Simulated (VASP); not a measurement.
Write the native input for VASP 6.6.1 that does the following.

```
Task                   : single point
Functional             : r2SCAN
Potentials or basis    : VASP PAW PBE potentials, release 64 (Na_pv)
Cutoff                 : 520 eV
k mesh                 : 18 × 18 × 18
Occupations            : gaussian, width 0.15 eV
Spin                   : no spin polarisation
Dipole correction      : no
Further INCAR settings : ALGO = Normal; EDIFF = 1e-07; NBANDS = 10
```

Na:

```
Na
1.0
    -1.91662    1.91662    2.63728
     1.91662   -1.91662    2.63728
     1.85997    1.85997   -2.63728
Na
1
Direct
  0.00000 0.00000 0.00000
```

This cell differs from its parent crystal: strain -0.0300 x Voigt [0, 0, 0, 0, 0, 1].

The input as run:

POSCAR

```
Na
1.0
   -1.9166154462      1.9166154462      2.6372766800
    1.9166154462     -1.9166154462      2.6372766800
    1.8599667138      1.8599667138     -2.6372766800
Na
1
Direct
    0.0000000000      0.0000000000      0.0000000000
```

INCAR.step1

```
ALGO = Normal
EDIFF = 1E-4
ENCUT = 520
GGA = PE
ISMEAR = 0
LASPH = True
LCHARG = False
LREAL = False
LWAVE = True
NBANDS = 10
NELM = 100
PREC = Accurate
SIGMA = 0.15
```

INCAR.step2

```
ALGO = Normal
EDIFF = 1E-7
ENCUT = 520
ISIF = 2
ISMEAR = 0
ISTART = 1
LASPH = True
LCHARG = True
LELF = True
LMIXTAU = True
LREAL = False
LVHAR = True
LWAVE = False
METAGGA = R2SCAN
NBANDS = 10
NELM = 100
PREC = Accurate
SIGMA = 0.15
```

KPOINTS

```
k-points
0
Gamma
  18 18 18
```

Potentials or basis: VASP PAW PBE potentials, release 64 (Na_pv).

The run is started by

```sh
$ cat potpaw_PBE.64/Na_pv/POTCAR > POTCAR
$ cp INCAR.step1 INCAR
$ mpirun -np 1 vasp_std > vasp.out
$ cp INCAR.step2 INCAR
$ mpirun -np 1 vasp_std > vasp.out
```

It gave:

| Property | Result |
| --- | --- |
| Pressure | 0.0 GPa |
| Band gap on the k mesh | zero (an odd number of electrons rules out a gap without spin polarisation) |

Caveat: the cell differs from its parent crystal (strain -0.0300 x Voigt [0, 0, 0, 0, 0, 1]); the PAW data sets were made with another functional, which shifts forces and pressure a little.

It took 9.7 min on 1 thread of AMD EPYC 9R45 96-Core Processor (Zen 5), with other jobs on the host, peak memory 0.34 GiB.
